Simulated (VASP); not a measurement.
Input of a VASP 6.6.1 run:

POSCAR

```
In2O3
1.0
   -5.0585000000      5.0585000000      5.0585000000
    5.0585000000     -5.0585000000      5.0585000000
    5.0585000000      5.0585000000     -5.0585000000
In O
16 24
Direct
    0.5000000000      0.5000000000      0.5000000000
    0.5000000000      0.0000000000      0.0000000000
    0.0000000000      0.5000000000      0.0000000000
    0.0000000000      0.0000000000      0.5000000000
    0.2500000000      0.7163000000      0.4663000000
    0.7500000000      0.7837000000      0.0337000000
    0.4663000000      0.2500000000      0.7163000000
    0.0337000000      0.7500000000      0.7837000000
    0.7163000000      0.4663000000      0.2500000000
    0.7837000000      0.0337000000      0.7500000000
    0.7500000000      0.2837000000      0.5337000000
    0.2500000000      0.2163000000      0.9663000000
    0.5337000000      0.7500000000      0.2837000000
    0.9663000000      0.2500000000      0.2163000000
    0.2837000000      0.5337000000      0.7500000000
    0.2163000000      0.9663000000      0.2500000000
    0.5354000000      0.7708000000      0.5470000000
    0.7238000000      0.9884000000      0.9530000000
    0.9646000000      0.5116000000      0.2354000000
    0.7762000000      0.7292000000      0.2646000000
    0.5470000000      0.5354000000      0.7708000000
    0.9530000000      0.7238000000      0.9884000000
    0.2354000000      0.9646000000      0.5116000000
    0.2646000000      0.7762000000      0.7292000000
    0.7708000000      0.5470000000      0.5354000000
    0.9884000000      0.9530000000      0.7238000000
    0.5116000000      0.2354000000      0.9646000000
    0.7292000000      0.2646000000      0.7762000000
    0.4646000000      0.2292000000      0.4530000000
    0.2762000000      0.0116000000      0.0470000000
    0.0354000000      0.4884000000      0.7646000000
    0.2238000000      0.2708000000      0.7354000000
    0.4530000000      0.4646000000      0.2292000000
    0.0470000000      0.2762000000      0.0116000000
    0.7646000000      0.0354000000      0.4884000000
    0.7354000000      0.2238000000      0.2708000000
    0.2292000000      0.4530000000      0.4646000000
    0.0116000000      0.0470000000      0.2762000000
    0.4884000000      0.7646000000      0.0354000000
    0.2708000000      0.7354000000      0.2238000000
```

INCAR.step1

```
PREC     = Accurate       # precision mode
ENCUT    = 520            # plane-wave cutoff, eV
ISMEAR   = 0              # smearing method
SIGMA    = 0.03           # smearing width, eV
LREAL    = Auto         
LASPH    = True           # aspherical terms in the spheres
NELM     = 80             # most SCF steps
NBANDS   = 202            # bands
NELECT   = 352.5        
GGA      = PE             # functional
ALGO     = Normal         # electronic algorithm
EDIFF    = 1E-4           # SCF threshold, eV
LWAVE    = True           # write WAVECAR
LCHARG   = False          # write CHGCAR
LUSENCCL = False
```

File INCAR.step2:

```
PREC     = Accurate       # precision mode
ENCUT    = 520            # plane-wave cutoff, eV
EDIFF    = 1E-7           # SCF threshold, eV
ISMEAR   = 0              # smearing method
SIGMA    = 0.03           # smearing width, eV
LREAL    = Auto         
LASPH    = True           # aspherical terms in the spheres
NELM     = 80             # most SCF steps
ALGO     = Normal         # electronic algorithm
ISIF     = 2              # what is computed and relaxed
LWAVE    = False          # write WAVECAR
LCHARG   = True           # write CHGCAR
METAGGA  = R2SCAN         # meta-GGA
LMIXTAU  = True         
LELF     = True           # ELF
LVHAR    = True         
NBANDS   = 202            # bands
NELECT   = 352.5        
ISTART   = 1            
LUSENCCL = False
```

Contents of KPOINTS:

```
regular mesh
0
Gamma
  4 4 4
```

Potentials or basis: VASP PAW PBE potentials, release 64 (In_d, O).

The run is started by

```bash
$ cat potpaw_PBE.64/In_d/POTCAR potpaw_PBE.64/O/POTCAR > POTCAR
$ cp INCAR.step1 INCAR
$ mpirun -np 1 vasp_std > vasp.out
$ cp INCAR.step2 INCAR
$ mpirun -np 1 vasp_std > vasp.out
```

(1) Predict the largest force.

Results:

(1) 0.353 eV/Å.

Caveat: the cell carries a net charge on a neutralising background, which shifts energy and pressure; the PAW data sets were made with another functional, which shifts forces and pressure a little.

Time and hardware: the r2SCAN single point behind this (40 atoms in its input) took 13 min of wall time on one NVIDIA H100 GPU, with one MPI rank of AMD EPYC 7R13 (Zen 3). The host and GPU were shared with other jobs, which can slow a run.
